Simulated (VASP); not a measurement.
# NiGe (P4/mmm) in VASP: single point with PBEsol

Aim: the single point of NiGe with PBEsol.

Program: VASP 6.6.1. These are calculated values, not measurements. Logs are shortened: lines on timing, memory, paths and dates and some standing lists are left out, and cuts for length are marked.

## Step 1: The cell of the first run

The typed cell holds 4 atoms: a = 2.929 Å, b = 2.929 Å, c = 5.853 Å, α = 90.00°, β = 90.00°, γ = 90.00°.

## Step 2: Single point, PBEsol, collinear spin, antiferromagnetic start

INCAR reads:

```
SYSTEM = NiGe
PREC = Accurate ; ENCUT = 520
EDIFF = 1E-6 ; ISMEAR = 0
SIGMA = 0.1 ; LREAL = .FALSE.
LASPH = .TRUE. ; NELM = 150
ALGO = Normal ; ISIF = 2
LWAVE = .FALSE. ; LCHARG = .FALSE.
ISPIN = 2 ; MAGMOM = 1 -1 0 0
LORBIT = 11 ; LMAXMIX = 4
GGA = PS ; NBANDS = 36
```

KPOINTS reads:

```
regular mesh
0
G
  16 16 6
  0 0 0
```

POSCAR reads:

```
NiGe
1.0
    2.9294239795      0.0000000000      0.0000000000
    0.0000000000      2.9294239795      0.0000000000
    0.0000000000      0.0000000000      5.8533997001
Ni Ge
2 2
Direct
    1.0000000000      0.0000000000      0.0000000000
    1.0000000000      0.0000000000      0.5000000000
    0.5000000000      0.5000000000      0.2500000000
    0.5000000000      0.5000000000      0.7500000000
```

Potentials or basis: VASP PAW PBE potentials, release 64 (Ni, Ge_d).

The run is started by

```console
> cat potpaw_PBE.64/Ni/POTCAR potpaw_PBE.64/Ge_d/POTCAR > POTCAR
> mpirun -np 1 vasp_std > vasp.out
```

OUTCAR:

```text
SYSTEM = NiGe
   PREC = Accurate
   ENCUT = 520
   EDIFF = 1E-6
   ISMEAR = 0
   LREAL = .FALSE.
   LASPH = .TRUE.
   NELM = 150
   ISIF = 2
   ISPIN = 2
   LORBIT = 11
   GGA = PS

 ion  position               nearest neighbor table
   1  0.000  0.000  0.000-   3 2.54   4 2.54   3 2.54   4 2.54   3 2.54   4 2.54   3 2.54   4 2.54
                             2 2.93   2 2.93
   2  0.000  0.000  0.500-   3 2.54   4 2.54   3 2.54   4 2.54   3 2.54   4 2.54   3 2.54   4 2.54
                             1 2.93   1 2.93
   3  0.500  0.500  0.250-   1 2.54   2 2.54   1 2.54   2 2.54   1 2.54   2 2.54   1 2.54   2 2.54
[... 9 lines left out ...]
 A1 = (   2.9294239795,   0.0000000000,   0.0000000000)
 A2 = (   0.0000000000,   2.9294239795,   0.0000000000)
 A3 = (   0.0000000000,   0.0000000000,   5.8533997001)

Analysis of symmetry for initial positions (statically):
=====================================================================
 Subroutine PRICEL returns following result:

  LATTYP: Found a simple tetragonal cell.
 ALAT       =     2.9294239795
 C/A-ratio  =     0.9990700802
[... 12 lines left out ...]
 Subroutine GETGRP returns: Found 16 space group operations
 (whereof 16 operations were pure point group operations)
 out of a pool of 16 trial point group operations.

The static configuration has the point symmetry D_4h.

Analysis of symmetry for dynamics (positions and initial velocities):
=====================================================================
 Subroutine PRICEL returns following result:

  LATTYP: Found a simple tetragonal cell.
 ALAT       =     2.9294239795
 C/A-ratio  =     0.9990700802
[... 12 lines left out ...]
 Subroutine GETGRP returns: Found 16 space group operations
 (whereof 16 operations were pure point group operations)
 out of a pool of 16 trial point group operations.

The dynamic configuration has the point symmetry D_4h.

Analysis of structural, dynamic, and magnetic symmetry:
=====================================================================
 Subroutine PRICEL returns following result:

  LATTYP: Found a simple tetragonal cell.
 ALAT       =     2.9294239795
 C/A-ratio  =     0.9990700802
[... 12 lines left out ...]
 Subroutine GETGRP returns: Found 16 space group operations
 (whereof 16 operations were pure point group operations)
 out of a pool of 16 trial point group operations.

The overall configuration has the point symmetry D_4h.

 Subroutine INISYM returns: Found 16 space group operations
 (whereof 16 operations are pure point group operations),
 and found     2 'primitive' translations

----------------------------------------------------------------------------------------

                                     Primitive cell

  volume of cell :      25.1155

  direct lattice vectors                    reciprocal lattice vectors
     2.929423980  0.000000000  0.000000000     0.341364038  0.000000000  0.000000000
     0.000000000  2.929423980  0.000000000     0.000000000  0.341364038  0.000000000
[... 118 lines left out ...]
  energy-cutoff  :      520.00
  volume of cell :       50.23
 maximum number of plane-waves:      1376
 NGX is ok and might be reduce to    24

 number of electron      48.0000036 magnetization       0.0000000

 number of electron      48.0000036 magnetization      -0.0000000

 Free energy of the ion-electron system (eV)
  ---------------------------------------------------
  ext. energy  EPLUGINS =         0.00000000
  ---------------------------------------------------
  free energy    TOTEN  =       -22.67188922 eV

  energy without entropy =      -22.66225705  energy(sigma->0) =      -22.66707313

 E-fermi :  10.0280     XC(G=0): -13.1414

 val. band max:       10.0214098536   @ k =   0.3750   0.1875   0.0000
 cond. band min:      10.0280860916   @ k =   0.3750   0.3750   0.3333
 fundamental gap:      0.0066762381
 Fermi energy:        10.0279556353

 spin component 1

 k-point     1 :       0.0000    0.0000    0.0000
  band No.  band energies     occupation
      1     -14.9606      1.00000
      2     -14.9592      1.00000
      3     -14.9495      1.00000
      4     -14.8772      1.00000
      5     -14.8772      1.00000
      6     -14.8495      1.00000
[... 925 lines left out ...]
     35      22.8797      0.00000
     36      23.3154      0.00000

 [... further k-points ...]

 spin component 2

 k-point     1 :       0.0000    0.0000    0.0000
  band No.  band energies     occupation
      1     -14.9606      1.00000
      2     -14.9592      1.00000
      3     -14.9495      1.00000
      4     -14.8772      1.00000
      5     -14.8772      1.00000
      6     -14.8495      1.00000
[... 925 lines left out ...]
     35      22.8797      0.00000
     36      23.3153      0.00000

 [... further k-points ...]
[... 5 lines left out ...]
  --------------------------------------------------------------------------------------
  -------------------------------------------------------------------------------------
  Total        0.0423799      0.0423799      0.0522938      0.0000000      0.0000000     -0.0000000
  in kB        1.3517534      1.3517534      1.6679692      0.0000000      0.0000000     -0.0000000
  external PRESSURE =       1.4571587 kB  Pullay stress =       0.0000000 kB

 VOLUME and BASIS-vectors are now :
 -----------------------------------------------------------------------------
  energy-cutoff  :      520.00
  volume of cell :       50.23
      direct lattice vectors                 reciprocal lattice vectors
     2.929423980  0.000000000  0.000000000     0.341364038  0.000000000  0.000000000
     0.000000000  2.929423980  0.000000000     0.000000000  0.341364038  0.000000000
     0.000000000  0.000000000  5.853399700     0.000000000  0.000000000  0.170840888

 POSITION                                       TOTAL-FORCE (eV/Angst)
 -----------------------------------------------------------------------------------
      0.00000      0.00000      0.00000         0.000000      0.000000      0.000000
      0.00000      0.00000      2.92670         0.000000      0.000000     -0.000000
      1.46471      1.46471      1.46335         0.000000      0.000000      0.000000
      1.46471      1.46471      4.39005        -0.000000      0.000000      0.000000
 -----------------------------------------------------------------------------------
    total drift:                                0.000000     -0.000000     -0.000000

  FREE ENERGIE OF THE ION-ELECTRON SYSTEM (eV)
  ---------------------------------------------------
  free  energy   TOTEN  =       -22.6718892166 eV

  energy  without entropy=      -22.6622570480  energy(sigma->0) =      -22.66707313

 total charge

# of ion       s       p       d       tot
------------------------------------------
    1        0.419   0.460   8.502   9.382
    2        0.419   0.460   8.502   9.382
    3        1.149   1.141  10.100  12.390
    4        1.149   1.141  10.100  12.390
--------------------------------------------------
tot          3.137   3.203  37.205  43.545

 magnetization (x)

# of ion       s       p       d       tot
------------------------------------------
    1       -0.000  -0.000   0.000   0.000
    2        0.000   0.000  -0.000  -0.000
    3        0.000   0.000   0.000   0.000
    4        0.000   0.000   0.000   0.000
--------------------------------------------------
tot          0.000   0.000   0.000   0.000
```

OSZICAR:

```text
N       E                     dE             d eps       ncg     rms          rms(c)
DAV:   1     0.364471787385E+03    0.36447E+03   -0.20371E+04 32400   0.352E+03
DAV:   2     0.337478435292E+02   -0.33072E+03   -0.30740E+03 25924   0.600E+02
DAV:   3    -0.225928208348E+02   -0.56341E+02   -0.54159E+02 26884   0.170E+02
DAV:   4    -0.248495210095E+02   -0.22567E+01   -0.22468E+01 29240   0.401E+01
DAV:   5    -0.248951425817E+02   -0.45622E-01   -0.45612E-01 33456   0.533E+00    0.168E+01
DAV:   6    -0.290969869828E+02   -0.42018E+01   -0.27140E+01 32332   0.746E+01    0.238E+01
DAV:   7    -0.227282001072E+02    0.63688E+01   -0.10613E+01 28776   0.513E+01    0.345E+00
DAV:   8    -0.227052057793E+02    0.22994E-01   -0.10403E+00 32824   0.111E+01    0.222E+00
DAV:   9    -0.226705425686E+02    0.34663E-01   -0.20334E-01 30832   0.475E+00    0.492E-01
DAV:  10    -0.226727424091E+02   -0.21998E-02   -0.21076E-02 30028   0.229E+00    0.404E-01
DAV:  11    -0.226719405400E+02    0.80187E-03   -0.18758E-03 32368   0.488E-01    0.122E-01
DAV:  12    -0.226718770977E+02    0.63442E-04   -0.26296E-04 35692   0.159E-01    0.568E-02
DAV:  13    -0.226718871739E+02   -0.10076E-04   -0.36952E-05 25672   0.442E-02    0.189E-02
DAV:  14    -0.226718888759E+02   -0.17020E-05   -0.59481E-06 29284   0.306E-02    0.753E-03
DAV:  15    -0.226718892166E+02   -0.34063E-06   -0.90800E-07 15380   0.111E-02
   1 F= -.22671889E+02 E0= -.22667073E+02  d E =-.963217E-02  mag=    -0.0000
```

stdout:

```text
POSCAR found type information on POSCAR NiGe
 POSCAR found :  2 types and       4 ions
 scaLAPACK will be used
 -----------------------------------------------------------------------------
|                                                                             |
|                                                                             |
|     You enforced a specific xc type in the INCAR file but a different       |
|     I HOPE YOU KNOW WHAT YOU ARE DOING!                                     |
|                                                                             |
 -----------------------------------------------------------------------------

 LDA part: xc-table for (Slater+PW92), standard interpolation
 POSCAR, INCAR and KPOINTS ok, starting setup
 FFT: planning ... GRIDC
 FFT: planning ... GRID_SOFT
 FFT: planning ... GRID
 WAVECAR not read
 entering main loop
```

Wall time 16 min (1 thread of Oxide Virtual Turin-like, shared host); peak memory 0.5 GiB.

What came out:

- Free energy: -22.6719 eV
- Pressure: 0.1 GPa
- Band gap on the k mesh: zero (filled and empty bands overlap)
- Net moment: 0.00 μB per cell
- Valence electrons inside the program's atomic spheres: Ni 9.38; Ge 12.39

Caveat: the moments typed at the start vanished in this run; the PAW data sets were made with another functional, which shifts forces and pressure a little.
